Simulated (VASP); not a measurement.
Write the native input for VASP 6.6.1 that does the following.

| Item | Value |
| --- | --- |
| Task | single point |
| Functional | PBE |
| Potentials or basis | VASP PAW PBE potentials, release 64 (B, As) |
| Cutoff | 500 eV |
| k mesh | 1 × 1 × 1, shifted |
| Occupations | gaussian, width 0.01 eV |
| Spin | no spin polarisation |
| Dipole correction | no |
| Further INCAR settings | ALGO = Normal; EDIFF = 1e-06; NBANDS = 11 |

The structure of BAs lies in POSCAR:

```
BAs
1.0
    0.0000000000      2.3216190800      2.3216190800
    2.3216190800      0.0000000000      2.3216190800
    2.3216190800      2.3216190800      0.0000000000
B As
1 1
Direct
    0.0000000000      0.0000000000      0.0000000000
    0.2679397200      0.2176577300      0.2022576300
```

One way to write it, as run:

INCAR

```
SYSTEM = BAs
PREC = Accurate
ENCUT = 500
EDIFF = 1E-6
ISMEAR = 0
SIGMA = 0.01
LREAL = .False.
LASPH = .True.
NELM = 120
ALGO = Normal
ISIF = 2
LWAVE = .False.
LCHARG = .True.
GGA = PE
LELF = .True.
LVHAR = .True.
NBANDS = 11
GGA_COMPAT = .False.
```

KPOINTS

```
Automatic mesh
0
Gamma
  1 1 1
  0.5 0.5 0.5
```

Potentials or basis: VASP PAW PBE potentials, release 64 (B, As).

Run with:

```bash
$ cat potpaw_PBE.64/B/POTCAR potpaw_PBE.64/As/POTCAR > POTCAR
$ mpirun -np 1 vasp_std > vasp.out
```

Results of the run:

The pressure is 33.3 GPa and the largest force is 5.937 eV/Å. The band gap on the k mesh is 3.82 eV, indirect (least direct gap 3.86 eV).

Caveat: the k points lie up to 2.34 Å⁻¹ apart; forces of over 1 eV/Å act on the atoms, so gaps and moduli don't describe the material at rest.

Run time: 6.6 s on 1 thread of Intel Xeon 8259CL (shared host), peak memory 0.13 GiB.
